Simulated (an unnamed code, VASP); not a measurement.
**Ga: VASP beside the unnamed code**

```xyz
4
Lattice="2.2350 -3.7987 0.0000 2.2350 3.7987 0.0000 0.0000 0.0000 4.2653" Properties=species:S:1:pos:R:3 pbc="T T T"
Ga    2.2350    2.6141    0.3551
Ga    2.2350   -1.1845    1.7776
Ga    2.2350   -2.6141    3.9102
Ga    2.2350    1.1845    2.4877
```

Change from the starting cell: engineering shear strain xz +0.0000, normal strain along z -0.0500.

Alike in both runs: task single point; functional PBEsol; k mesh 10 × 10 × 10; occupations gaussian, width 0.15 eV; no spin polarisation.

```csv
,VASP,unnamed code
version,VASP 6.6.1,unnamed code
potentials or method,"VASP PAW PBE potentials, release 64 (Ga_d)","scalar-relativistic, plane waves, PAW"
plane-wave cutoff (eV),520,420
valence electrons in the cell,52,52
```

The unnamed code gave:

| Quantity | Value |
| --- | --- |
| gap on the k mesh at the Fermi level (eV) | none |
| pressure (GPa) | 3.8 |
| traceless stress, the component that is largest in VASP (GPa) | 2.64 |
| rms of the force components (eV/Å) | 0.136 |

**Question.** What did VASP give for the same quantities?

**Answer.** gap on the k mesh at the Fermi level (eV): none; pressure (GPa): 3.9; traceless stress, the component that is largest in VASP (GPa): 2.63; rms of the force components (eV/Å): 0.140.

VASP's potentials were made for PBE, not for PBEsol. Atom by atom the forces differ by 0.004 eV/Å (rms over components). A gap of «none» marks a metal or a gap that the smearing closes.

Cost of the runs:

- unnamed code: 25 s of wall time on 4 threads of an Intel Xeon at 2.5 GHz (Skylake/Cascade Lake), started by `dft run input.yaml --threads 4 --pin off --max-ram 8192MiB --backend cpu --events-out ev --progress --plain --runs-dir out`.

Each time is that of a single run on a host shared with other jobs, which can slow it. A time includes anything else that the run computed. The unnamed code was a development build. These times show the scale of the cost.
